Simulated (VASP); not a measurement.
Here is a VASP 6.6.1 calculation.

INCAR

```
PREC     = Accurate       # precision mode
ENCUT    = 500            # plane-wave cutoff, eV
EDIFF    = 1E-6           # SCF threshold, eV
ISMEAR   = -1             # smearing method
SIGMA    = 0.3            # smearing width, eV
LREAL    = False          # projectors in reciprocal space
LASPH    = True           # aspherical terms in the spheres
NELM     = 120            # most SCF steps
ALGO     = Normal         # electronic algorithm
ISIF     = 2              # what is computed and relaxed
LWAVE    = False          # write WAVECAR
LCHARG   = False          # write CHGCAR
GGA      = CA             # functional
NBANDS   = 18             # bands
GGA_COMPAT= False
```

File KPOINTS:

```
Automatic mesh
0
Gamma
  4 5 5
```

File POSCAR:

```
YZn
1.0
    3.7041000000      0.0029800000     -0.0165300000
    0.0029800000      3.4931400000     -0.0016500000
   -0.0165300000     -0.0016500000      3.5775900000
Y Zn
1 1
Direct
    0.9751400000      0.0564000000      0.9888200000
    0.4936800000      0.4718400000      0.4860400000
```

Potentials or basis: VASP PAW LDA potentials, release 64 (Y_sv, Zn).

Run with:

```bash
$ cat potpaw_LDA.64/Y_sv/POTCAR potpaw_LDA.64/Zn/POTCAR > POTCAR
$ mpirun -np 1 vasp_std > vasp.out
```

(1) What does it give for the largest force?

(2) Estimate the band gap on the k mesh.

(3) Estimate the pressure.

## Answers

(1) 0.704 eV/Å.

(2) zero (an odd number of electrons rules out a gap without spin polarisation).

(3) -4.2 GPa.

Caveat: the k points lie up to 0.42 Å⁻¹ apart, too coarse for converged energies and pressures of a metal; so wide a smearing shifts energies and pressures.

The LDA single point behind this (2 atoms in its input) needed 54 s (wall time) on one MPI rank of Intel Xeon 8481C. The host was shared, so the time is rough.
